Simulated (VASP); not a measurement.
Here is a VASP 6.6.1 calculation.

INCAR

```
ALGO = Normal ; DIPOL = 0.5 0.5 0.500
EDIFF = 1E-6 ; ENCUT = 520
GGA_COMPAT = False ; IDIPOL = 3
ISIF = 2 ; ISMEAR = 0
LASPH = True ; LCHARG = True
LDIPOL = True ; LELF = True
LREAL = False ; LVACPOTAV = True
LVHAR = True ; LWAVE = False
NBANDS = 11 ; NELM = 120
NELMDL = -8 ; PREC = Accurate
SIGMA = 0.02
```

KPOINTS

```
k-points
0
Gamma
  9 9 1
```

File POSCAR:

```
MgO
1.0
    3.2910000000      0.0000000000      0.0000000000
   -1.6455000000      2.8500896038      0.0000000000
    0.0000000000      0.0000000000     28.0000000000
Mg O
1 1
Direct
    0.3333333333      0.6666666667      0.5025535714
    0.6666666667      0.3333333333      0.4974464286
```

Potentials or basis: VASP PAW LDA potentials, release 64 (Mg, O).

Command:

```sh
$ cat potpaw_LDA.64/Mg/POTCAR potpaw_LDA.64/O/POTCAR > POTCAR
$ mpirun -np 1 vasp_std > vasp.out
```

(1) Predict the largest force.

(2) What does it give for the band gap on the k mesh?

Results:

(1) 0.773 eV/Å.

(2) 3.18 eV, indirect (least direct gap 3.50 eV).

Timing: the LDA single point behind this (2 atoms in its input) took 52 s of wall time on one MPI rank of AMD EPYC 7R43 (Zen 3). The host was shared, so the time is rough.
